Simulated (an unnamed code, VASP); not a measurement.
## ScB23N24: VASP beside the unnamed code

```
Sc B N
1.0
     0.00000    6.99063    4.33218
     3.75490    0.00000    6.49827
     5.00653   13.98126    0.00000
Sc B N
1 23 24
Cartesian
  1.4465 4.7541 -0.2587
  2.5104 7.1410 0.3683
  3.7650 10.2407 -0.3628
  4.9987 13.9992 0.3587
  2.5259 3.2854 1.8135
  3.7461 7.0799 2.5278
  4.9935 10.3355 1.8048
  6.2474 14.0250 2.5236
  3.7698 3.5144 3.9509
  4.9922 7.1015 4.6746
  6.2688 10.2409 3.9695
  7.5005 14.0293 4.6925
  1.2417 7.0393 2.5371
  2.4948 10.4276 1.7713
  3.7567 14.0037 2.5180
  4.9788 17.4733 1.8112
  2.4848 7.0428 4.6885
  3.7773 10.2446 3.9836
  5.0050 14.0335 4.6896
  6.2675 17.4207 3.9699
  3.7278 7.1088 6.8625
  5.0137 10.1692 6.1381
  6.2516 14.0286 6.8539
  7.4801 17.5496 6.1559
  1.2546 3.4379 2.5208
  2.4946 7.0446 3.2460
  3.7457 10.3546 2.5267
  4.9965 14.0005 3.2470
  2.5061 3.5477 4.6934
  3.7479 7.0500 5.4145
  5.0334 10.1442 4.6926
  6.2507 14.0075 5.4124
  3.6252 3.8090 6.9373
  4.9995 7.0423 7.5740
  6.2736 10.1805 6.8448
  7.5006 13.9931 7.5790
  1.2420 7.0121 5.4132
  2.5873 10.2915 4.7367
  3.7507 14.0761 5.4140
  5.0111 17.3459 4.6909
  2.4890 7.0813 7.5814
  3.7650 10.1929 6.8730
  4.9983 14.0735 7.5743
  6.2342 17.3174 6.8591
  3.7469 7.0187 9.7442
  5.0221 10.7723 8.8738
  6.2448 14.0060 9.7496
  7.5095 17.2369 9.0362
```

Alike in both runs: functional PBE; k mesh 4 × 3 × 2; occupations fermi-dirac, width 0.01 eV; no spin polarisation.

The unnamed code relaxed the structure, and its values are those at the end. VASP's run is a single point on that final structure, the one shown.

|  | VASP | unnamed code |
| --- | --- | --- |
| version | VASP 6.6.1 | unnamed code |
| potentials or method | VASP PAW PBE potentials, release 64 (Sc_sv, B, N) | plane-wave PAW, scalar-relativistic |
| plane-wave cutoff (eV) | 520 | 420 |
| valence electrons in the cell | 200 | 200 |

|  | VASP | unnamed code | unnamed code less VASP |
| --- | --- | --- | --- |
| gap on the k mesh at the Fermi level (eV) | 3.23 | 3.23 | -0.001 |
| pressure (GPa) | 6.1 | 6.0 | -0.11 |
| rms of the force components (eV/Å) | 0.015 | 0.004 | -0.0107 |

With one functional, cell and mesh, what is left measures potentials, basis and numerics. The unnamed code's warnings: stress scf threshold loose.

Time and hardware:

- unnamed code: 14 min of wall time on 1 thread of an Intel Xeon 6975P-C (Granite Rapids), started by `dft run input.yaml --threads 1 --pin off --max-ram 3072MiB --backend cpu --events-out ev --progress --plain --runs-dir out`.

Each time is that of a single run on a shared host, so it is rough. The unnamed code's time covers its whole relaxation, of 20 steps. The unnamed code was a development build. These times show the scale of the cost.
